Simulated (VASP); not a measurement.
# Rb: single point with PBEsol

Rb:

```
Rb
1.0
     0.00000    3.11648    3.11648
     3.11648    0.00000    3.11648
     3.11648    3.11648    0.00000
Rb
1
Direct
  0.00000 0.00000 0.00000
```

This isn't the form of Rb at room conditions, which is bcc.

```json
{
  "Program": "VASP 6.6.1",
  "Task": "single point",
  "Functional": "PBEsol",
  "Potentials or basis": "VASP PAW PBE potentials, release 64 (Rb_sv)",
  "Cutoff": "520 eV",
  "k mesh": "11 × 11 × 11",
  "Occupations": "fermi-dirac, width 0.05 eV",
  "Spin": "no spin polarisation",
  "Dipole correction": "no",
  "Further INCAR settings": "ALGO = Normal; EDIFF = 1e-07; NBANDS = 10"
}
```

- Pressure: 2.0 GPa
- Band gap on the k mesh: zero (an odd number of electrons rules out a gap without spin polarisation)

Levels at points of the mesh, in eV from the Fermi level:
| k point | band 2 | band 3 | band 4 | band 5 | band 6 | band 7 | band 8 | band 9 |
| --- | --- | --- | --- | --- | --- | --- | --- | --- |
| (0.00, 0.00, 0.00) | -12.75 | -12.75 | -12.75 | -2.61 | 3.84 | 3.84 | 3.84 | 5.66 |

Run time: 15 s on 1 thread of Intel(R) Xeon(R) 6975P-C (Granite Rapids) (shared host), peak memory 0.2 GiB.

Caveat: the PAW data sets were made with another functional, which shifts forces and pressure a little.
